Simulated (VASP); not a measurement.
Wanted: the native input for a VASP 6.6.1 run.

| Property | Result |
| --- | --- |
| Task | single point |
| Functional | PBE |
| Potentials or basis | VASP PAW PBE potentials, release 64 (Lu, Tl_d) |
| Cutoff | 520 eV |
| k mesh | 3 × 3 × 2 |
| Occupations | gaussian, width 0.1 eV |
| Spin | no spin polarisation |
| Dipole correction | no |
| Further INCAR settings | ALGO = Normal; EDIFF = 1e-06; NBANDS = 72 |

The structure of Lu2Tl lies in POSCAR:

```
Lu2Tl
1.0
    5.3233450000      0.0000000000      0.0000000000
   -2.6616720000      4.6101540000      0.0000000000
    0.0000000000      0.0000000000      6.6322050000
Lu Tl
4 2
Direct
    0.3325381936      0.6445758645      0.7574126554
    0.6387681679      0.3256841312      0.2520873525
    0.0053424765     -0.0019157711      0.0033117191
    0.0086299832      0.0054301874      0.5089848700
    0.3346484565      0.6783330882      0.2390091983
    0.6742394226      0.3429017773      0.7543785212
```

These files were run (other wordings do the same):

INCAR

```
PREC = Accurate ; ENCUT = 520
EDIFF = 1E-6 ; ISMEAR = 0
SIGMA = 0.1 ; LREAL = F
LASPH = T ; NELM = 100
ALGO = Normal ; ISIF = 2
LWAVE = F ; LCHARG = F
GGA = PE ; NBANDS = 72
```

KPOINTS

```
regular mesh
0
Gamma
  3 3 2
```

Potentials or basis: VASP PAW PBE potentials, release 64 (Lu, Tl_d).

Run with:

```console
$ cat potpaw_PBE.64/Lu/POTCAR potpaw_PBE.64/Tl_d/POTCAR > POTCAR
$ mpirun -np 1 vasp_std > vasp.out
```

Results of the run:

The pressure is 0.0 GPa, the largest force is 0.743 eV/Å and the band gap on the k mesh is zero (band 63 reaches 4.81 eV, above the bottom of band 64 at 4.26 eV).

Caveat: the k points lie up to 0.47 Å⁻¹ apart; spin-orbit coupling is left out, which moves the levels of the heavy elements.

It took 4 min on 1 thread of AMD EPYC 7R43 64-Core Processor (Zen 3), on a shared host, peak memory 0.28 GiB.
